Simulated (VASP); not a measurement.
# As: single point with PBEsol

As:

```
As
1.0
     1.80033   -5.42567    0.00000
     1.80033    5.42567    0.00000
     0.00000    0.00000    4.40959
As
4
Direct
  0.39000 0.61000 0.56000
  0.89000 0.11000 0.94000
  0.61000 0.39000 0.44000
  0.11000 0.89000 0.06000
```

| Property | Result |
| --- | --- |
| Program | VASP 6.6.1 |
| Task | single point |
| Functional | PBEsol |
| Potentials or basis | VASP PAW PBE potentials, release 64 (As_d) |
| Cutoff | 510 eV |
| k mesh | 8 × 8 × 6 |
| Occupations | fermi-dirac, width 0.05 eV |
| Spin | no spin polarisation |

```json
{
  "Pressure": "2.9 GPa",
  "Largest force": "0.351 eV/Å",
  "Band gap on the k mesh": "zero (bands 30 and 31 overlap by 0.05 eV)"
}
```

Forces in eV/Å, atoms in the order of the input:
```
As   0.000  0.327 -0.128
As   0.000  0.327  0.128
As   0.000 -0.327  0.128
As   0.000 -0.327 -0.128
```

Stress tensor (GPa, compression positive):
```
3.93 0.00 0.00
0.00 2.88 0.00
0.00 0.00 1.76
```

Levels at points of the mesh, in eV from the Fermi level:
```tsv
k point	band 28	band 29	band 30	band 31	band 32	band 33
(0.00, 0.00, 0.00)	-2.35	-1.92	-1.09	1.96	1.98	2.53
(0.50, 0.00, 0.00)	-2.58	-2.46	-2.46	0.80	0.80	1.02
(0.50, 0.50, 0.00)	-1.74	-1.27	-0.42	0.21	1.85	2.49
(0.00, 0.00, 0.50)	-2.04	-0.58	-0.58	1.12	1.12	2.11
(0.50, 0.00, 0.50)	-4.86	-1.88	-1.88	1.96	1.96	4.81
(0.50, 0.50, 0.50)	-1.90	-1.11	-1.11	1.46	1.46	1.94
```

Wall time 2 min on 1 thread of Intel(R) Xeon(R) 6975P-C (Granite Rapids), with other jobs on the host, peak memory 0.34 GiB.

Caveat: the PAW data sets were made with another functional, which shifts forces and pressure a little.
